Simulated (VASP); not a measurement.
# PbS (Fm-3m) in VASP: single point with PBE

Aim: the single point of PbS with PBE.

Program: VASP 6.6.1. These are calculated values, not measurements. Logs are shortened: lines on timing, memory, paths and dates and some standing lists are left out, and cuts for length are marked.

## 1. The cell of the first run

The structure is cubic, space group Fm-3m (No. 225). The conventional cell has a = 6.012 Å, b = 6.012 Å, c = 6.012 Å, α = 90.00°, β = 90.00°, γ = 90.00°. Within 4.0 Å of Pb (site symmetry m-3m) lie 6 S at 3.01 Å. Within 4.0 Å of S (site symmetry m-3m) lie 6 Pb at 3.01 Å.

## 2. Single point, PBE

INCAR reads:

```
SYSTEM = PbS
  PREC = Accurate
  ENCUT = 500
  EDIFF = 1E-6
  ISMEAR = 0
  SIGMA = 0.02
  LREAL = .FALSE.
  LASPH = .TRUE.
  NELM = 120
  ALGO = Normal
  ISIF = 2
  LWAVE = .FALSE.
  LCHARG = .FALSE.
  GGA = PE
  NBANDS = 17
  GGA_COMPAT = .FALSE.
```

KPOINTS reads:

```
Automatic mesh
0
G
  10 10 10
  0 0 0
```

POSCAR reads:

```
PbS
1.0
    0.0000000000      3.0059311004      3.0059311004
    3.0059311004      0.0000000000      3.0059311004
    3.0059311004      3.0059311004      0.0000000000
Pb S
1 1
Direct
    0.0000000000      0.0000000000      0.0000000000
    0.5000000000      0.5000000000      0.5000000000
```

Potentials or basis: VASP PAW PBE potentials, release 64 (Pb_d, S).

Run with:

```console
cat potpaw_PBE.64/Pb_d/POTCAR potpaw_PBE.64/S/POTCAR > POTCAR
mpirun -np 1 vasp_std > vasp.out
```

OUTCAR:

```text
SYSTEM = PbS
   PREC = Accurate
   ENCUT = 500
   EDIFF = 1E-6
   ISMEAR = 0
   LREAL = .FALSE.
   LASPH = .TRUE.
   NELM = 120
   ISIF = 2
   GGA = PE

 ion  position               nearest neighbor table
   1  0.000  0.000  0.000-   2 3.01   2 3.01   2 3.01   2 3.01   2 3.01   2 3.01
   2  0.500  0.500  0.500-   1 3.01   1 3.01   1 3.01   1 3.01   1 3.01   1 3.01

  LATTYP: Found a face centered cubic cell.
 ALAT       =     6.0118622008

  Lattice vectors:

 A1 = (   0.0000000000,   3.0059311004,   3.0059311004)
 A2 = (   3.0059311004,   0.0000000000,   3.0059311004)
 A3 = (   3.0059311004,   3.0059311004,   0.0000000000)

Analysis of symmetry for initial positions (statically):
=====================================================================
 Subroutine PRICEL returns:
 Original cell was already a primitive cell.

 Routine SETGRP: Setting up the symmetry group for a
 face centered cubic supercell.

 Subroutine GETGRP returns: Found 48 space group operations
 (whereof 48 operations were pure point group operations)
 out of a pool of 48 trial point group operations.

The static configuration has the point symmetry O_h .

Analysis of symmetry for dynamics (positions and initial velocities):
=====================================================================
 Subroutine PRICEL returns:
 Original cell was already a primitive cell.

 Routine SETGRP: Setting up the symmetry group for a
 face centered cubic supercell.

 Subroutine GETGRP returns: Found 48 space group operations
 (whereof 48 operations were pure point group operations)
 out of a pool of 48 trial point group operations.

The dynamic configuration has the point symmetry O_h .

 Subroutine INISYM returns: Found 48 space group operations
 (whereof 48 operations are pure point group operations),
 and found     1 'primitive' translations

----------------------------------------------------------------------------------------

                                     Primitive cell

  volume of cell :      54.3209

  direct lattice vectors                    reciprocal lattice vectors
     0.000000000  3.005931100  3.005931100    -0.166337811  0.166337811  0.166337811
     3.005931100  0.000000000  3.005931100     0.166337811 -0.166337811  0.166337811
     3.005931100  3.005931100  0.000000000     0.166337811  0.166337811 -0.166337811

  length of vectors
     4.251028530  4.251028530  4.251028530     0.288105540  0.288105540  0.288105540

  position of ions in fractional coordinates (direct lattice)
     0.000000000  0.000000000  0.000000000
     0.500000000  0.500000000  0.500000000

  ion indices of the primitive-cell ions
   primitive index   ion index
                 1           1
                 2           2

----------------------------------------------------------------------------------------

 KPOINTS: Automatic mesh

Automatic generation of k-mesh.
 Grid dimensions read from file:
 generate k-points for:   10   10   10

 Generating k-lattice:

  Cartesian coordinates                     Fractional coordinates (reciprocal lattice)
    -0.016633781  0.016633781  0.016633781     0.100000000  0.000000000  0.000000000
     0.016633781 -0.016633781  0.016633781     0.000000000  0.100000000  0.000000000
     0.016633781  0.016633781 -0.016633781     0.000000000  0.000000000  0.100000000

  Length of vectors
     0.028810554  0.028810554  0.028810554

  Shift w.r.t. Gamma in fractional coordinates (k-lattice)
     0.000000000  0.000000000  0.000000000

 Subroutine IBZKPT returns following result:
 ===========================================

 Found     47 irreducible k-points:

 Following reciprocal coordinates:
            Coordinates               Weight
  0.000000  0.000000  0.000000      1.000000
  0.100000  0.000000  0.000000      8.000000
  0.200000  0.000000  0.000000      8.000000
  0.300000  0.000000  0.000000      8.000000
  0.400000  0.000000  0.000000      8.000000
  0.500000  0.000000  0.000000      4.000000
[... 16 lines left out ...]
  0.300000  0.300000  0.000000      6.000000
  0.400000  0.300000  0.000000     24.000000
 [... further k-points ...]
   k-points           NKPTS =     47   k-points in BZ     NKDIM =     47   number of bands    NBANDS=     17
   number of dos      NEDOS =    301   number of ions     NIONS =      2
   total plane-waves  NPLWV =  32768
   dimension x,y,z NGX =    32 NGY =   32 NGZ =   32
   dimension x,y,z NGXF=    64 NGYF=   64 NGZF=   64
   ions per type =               1   1
   NGX,Y,Z   is equivalent  to a cutoff of  12.51, 12.51, 12.51 a.u.
   NGXF,Y,Z  is equivalent  to a cutoff of  25.03, 25.03, 25.03 a.u.
 SYSTEM =  PbS
   PREC   = accura    normal or accurate (medium, high low for compatibility)
   ISTART =      0    job   : 0-new  1-cont  2-samecut
   ICHARG =      2    charge: 1-file 2-atom 10-const
   ISPIN  =      1    spin polarized calculation?
   LNONCOLLINEAR =      F non collinear calculations
   LSORBIT =      F    spin-orbit coupling
   LASPH  =      T    aspherical Exc in radial PAW
   ENCUT  =  500.0 eV  36.75 Ry    6.06 a.u.   7.75  7.75  7.75*2*pi/ulx,y,z
   NELM   =    120;   NELMIN=  2; NELMDL= -5     # of ELM steps
   EDIFF  = 0.1E-05   stopping-criterion for ELM
   LREAL  =      F    real-space projection
   EDIFFG = 0.1E-04   stopping-criterion for IOM
   NSW    =      0    number of steps for IOM
   IBRION =     -1    ionic relax: 0-MD 1-quasi-New 2-CG
   NFREE  =      0    steps in history (QN), initial steepest desc. (CG)
   ISIF   =      2    stress and relaxation
   ISYM   =      2    0-nonsym 1-usesym 2-fastsym
   POTIM  = 0.5000    time-step for ionic-motion
   TEBEG  =    0.0;   TEEND  =   0.0 temperature during run
   PSTRESS=    0.0 pullay stress
   NELECT =      20.0000    total number of electrons
   NUPDOWN=      -1.0000    fix difference up-down
   EMIN   =  10.00;   EMAX   =-10.00  energy-range for DOS
   EFERMI =   0.00;   METHOD = LEGACY
   ISMEAR =     0;   SIGMA  =   0.02  broadening in eV -4-tet -1-fermi 0-gaus
   EFERMI_NEDOS =   21; number of points for ismear=-14 and -15
   IALGO  =     38    algorithm
   IMIX   =      4    mixing-type and parameters
     AMIX     =   0.40;   BMIX     =  1.00
     AMIX_MAG =   1.60;   BMIX_MAG =  1.00
  volume/ion in A,a.u.               =      27.16       183.29
  Fermi-wavevector in a.u.,A,eV,Ry     =   1.173354  2.217318 18.731959  1.376760
  Thomas-Fermi vector in A             =   2.309769
   LORBIT       =      0    0 simple, 1 ext, 2 COOP (PROOUT), +10 PAW based schemes
   GGA     = PE    functional components
   LHFCALC =     F    Hartree Fock is set to
   AEXX    =    0.0000 exact exchange contribution
   IVDW    =     0    specifies the selected vdW correction
   LEPSILON=     F    determine dielectric tensor
   LRPA    =     F    only Hartree local field effects (RPA)
 non-spin polarized calculation
 Gauss-broadening in eV      SIGMA  =   0.02
  energy-cutoff  :      500.00
  volume of cell :       54.32
 maximum number of plane-waves:      1411
   NGX = 15   NGY = 15   NGZ = 15

 number of electron      20.0000003 magnetization

 Free energy of the ion-electron system (eV)
  ---------------------------------------------------
  ext. energy  EPLUGINS =         0.00000000
  ---------------------------------------------------
  free energy    TOTEN  =        -8.76945854 eV

  energy without entropy =       -8.76945854  energy(sigma->0) =       -8.76945854

 E-fermi :   5.4060     XC(G=0):  -9.4936

 val. band max:        5.2615753250   @ k =   0.5000   0.0000   0.0000
 cond. band min:       5.7652825656   @ k =   0.5000   0.0000   0.0000
 fundamental gap:      0.5037072406
 Fermi energy:         5.4059651945

 k-point     1 :       0.0000    0.0000    0.0000
  band No.  band energies     occupation
      1     -11.4632      2.00000
      2     -11.4632      2.00000
      3     -11.4632      2.00000
      4     -11.4457      2.00000
      5     -11.4457      2.00000
      6      -7.9395      2.00000
[... 9 lines left out ...]
     16      12.1328      0.00000
     17      14.0728      0.00000

 k-point     2 :       0.1000    0.0000    0.0000
  band No.  band energies     occupation
      1     -11.4627      2.00000
      2     -11.4610      2.00000
      3     -11.4610      2.00000
      4     -11.4466      2.00000
      5     -11.4466      2.00000
      6      -7.8593      2.00000
[... 9 lines left out ...]
     16      12.3708      0.00000
     17      14.8452      0.00000

 k-point     3 :       0.2000    0.0000    0.0000
  band No.  band energies     occupation
      1     -11.4615      2.00000
      2     -11.4608      2.00000
      3     -11.4608      2.00000
      4     -11.4433      2.00000
      5     -11.4433      2.00000
      6      -7.6299      2.00000
[... 9 lines left out ...]
     16      12.9354      0.00000
     17      16.3070      0.00000

 k-point     4 :       0.3000    0.0000    0.0000
  band No.  band energies     occupation
      1     -11.4668      2.00000
      2     -11.4668      2.00000
      3     -11.4604      2.00000
      4     -11.4331      2.00000
      5     -11.4331      2.00000
      6      -7.2937      2.00000
[... 9 lines left out ...]
     16      13.7695      0.00000
     17      17.4407      0.00000

 k-point     5 :       0.4000    0.0000    0.0000
  band No.  band energies     occupation
      1     -11.4725      2.00000
      2     -11.4725      2.00000
      3     -11.4598      2.00000
      4     -11.4239      2.00000
      5     -11.4239      2.00000
      6      -6.9526      2.00000
[... 9 lines left out ...]
     16      14.7940      0.00000
     17      16.6230      0.00000

 k-point     6 :       0.5000    0.0000    0.0000
  band No.  band energies     occupation
      1     -11.4748      2.00000
      2     -11.4748      2.00000
      3     -11.4595      2.00000
      4     -11.4203      2.00000
      5     -11.4203      2.00000
      6      -6.7955      2.00000
[... 9 lines left out ...]
     16      15.4883      0.00000
     17      15.7682      0.00000

 k-point     7 :       0.1000    0.1000    0.0000
  band No.  band energies     occupation
      1     -11.4652      2.00000
      2     -11.4584      2.00000
      3     -11.4584      2.00000
      4     -11.4519      2.00000
      5     -11.4436      2.00000
      6      -7.8319      2.00000
[... 9 lines left out ...]
     16      12.8632      0.00000
     17      14.5509      0.00000

 k-point     8 :       0.2000    0.1000    0.0000
  band No.  band energies     occupation
      1     -11.4658      2.00000
      2     -11.4608      2.00000
      3     -11.4551      2.00000
      4     -11.4511      2.00000
      5     -11.4399      2.00000
      6      -7.6504      2.00000
[... 9 lines left out ...]
     16      13.4820      0.00000
     17      15.3439      0.00000
[... 203 lines left out ...]
      1     -11.5027      2.00000
      2     -11.4582      2.00000
      3     -11.4561      2.00000
      4     -11.4330      2.00000
      5     -11.4183      2.00000
      6      -6.6824      2.00000
[... 9 lines left out ...]
     16      15.8747      0.00000
     17      16.3354      0.00000

 k-point    20 :      -0.4000    0.2000    0.0000
  band No.  band energies     occupation
      1     -11.4967      2.00000
      2     -11.4602      2.00000
      3     -11.4512      2.00000
      4     -11.4343      2.00000
      5     -11.4233      2.00000
      6      -6.6420      2.00000
[... 9 lines left out ...]
     16      14.8121      0.00000
     17      16.9760      0.00000

 k-point    21 :      -0.3000    0.2000    0.0000
  band No.  band energies     occupation
      1     -11.4846      2.00000
      2     -11.4613      2.00000
      3     -11.4519      2.00000
      4     -11.4336      2.00000
      5     -11.4331      2.00000
      6      -6.8536      2.00000
[... 9 lines left out ...]
     16      15.2145      0.00000
     17      16.3109      0.00000

 k-point    22 :      -0.2000    0.2000    0.0000
  band No.  band energies     occupation
      1     -11.4715      2.00000
      2     -11.4600      2.00000
      3     -11.4572      2.00000
      4     -11.4440      2.00000
      5     -11.4322      2.00000
      6      -7.1747      2.00000
[... 9 lines left out ...]
     16      15.1266      0.00000
     17      15.5537      0.00000

 k-point    23 :       0.3000    0.3000    0.0000
  band No.  band energies     occupation
      1     -11.5137      2.00000
      2     -11.4771      2.00000
      3     -11.4312      2.00000
      4     -11.4296      2.00000
      5     -11.4296      2.00000
      6      -7.0609      2.00000
[... 9 lines left out ...]
     16      15.7213      0.00000
     17      16.1423      0.00000

 k-point    24 :       0.4000    0.3000    0.0000
  band No.  band energies     occupation
      1     -11.5302      2.00000
      2     -11.4770      2.00000
      3     -11.4343      2.00000
      4     -11.4241      2.00000
      5     -11.4194      2.00000
      6      -6.7991      2.00000
[... 9 lines left out ...]
     16      16.2200      0.00000
     17      16.9019      0.00000

 [... further k-points ...]
[... 5 lines left out ...]
  --------------------------------------------------------------------------------------
  -------------------------------------------------------------------------------------
  Total       -0.0489160     -0.0489160     -0.0489160     -0.0000000      0.0000000     -0.0000000
  in kB       -1.4427625     -1.4427625     -1.4427625     -0.0000000      0.0000000     -0.0000000
  external PRESSURE =      -1.4427625 kB  Pullay stress =       0.0000000 kB

 VOLUME and BASIS-vectors are now :
 -----------------------------------------------------------------------------
  energy-cutoff  :      500.00
  volume of cell :       54.32
      direct lattice vectors                 reciprocal lattice vectors
     0.000000000  3.005931100  3.005931100    -0.166337811  0.166337811  0.166337811
     3.005931100  0.000000000  3.005931100     0.166337811 -0.166337811  0.166337811
     3.005931100  3.005931100  0.000000000     0.166337811  0.166337811 -0.166337811

 POSITION                                       TOTAL-FORCE (eV/Angst)
 -----------------------------------------------------------------------------------
      0.00000      0.00000      0.00000        -0.000000     -0.000000     -0.000000
      3.00593      3.00593      3.00593         0.000000      0.000000      0.000000
 -----------------------------------------------------------------------------------
    total drift:                                0.000000     -0.000000     -0.000000

  FREE ENERGIE OF THE ION-ELECTRON SYSTEM (eV)
  ---------------------------------------------------
  free  energy   TOTEN  =        -8.7694585362 eV

  energy  without entropy=       -8.7694585362  energy(sigma->0) =       -8.76945854
```

Wall time 34 s (1 thread of Intel Xeon 8481C, shared host); peak memory 0.19 GiB.

Results:

```yaml
Free_energy: -8.7695 eV
Pressure: -0.1 GPa
Band_gap_on_the_k_mesh: 0.50 eV
```

Levels at points of the mesh, in eV from the valence-band top:
```tsv
k point	band 7	band 8	band 9	band 10	band 11	band 12	band 13	band 14
(0.00, 0.00, 0.00)	-6.07	-1.94	-1.94	-1.94	5.13	5.13	5.13	6.87
(0.50, 0.00, 0.00)	-8.58	-1.57	-1.57	0.00	0.50	2.09	2.09	8.65
(0.50, 0.50, 0.00)	-7.11	-4.82	-3.14	-3.14	4.08	5.48	5.57	5.57
```

Caveat: spin-orbit coupling is left out, which moves the levels of the heavy elements.
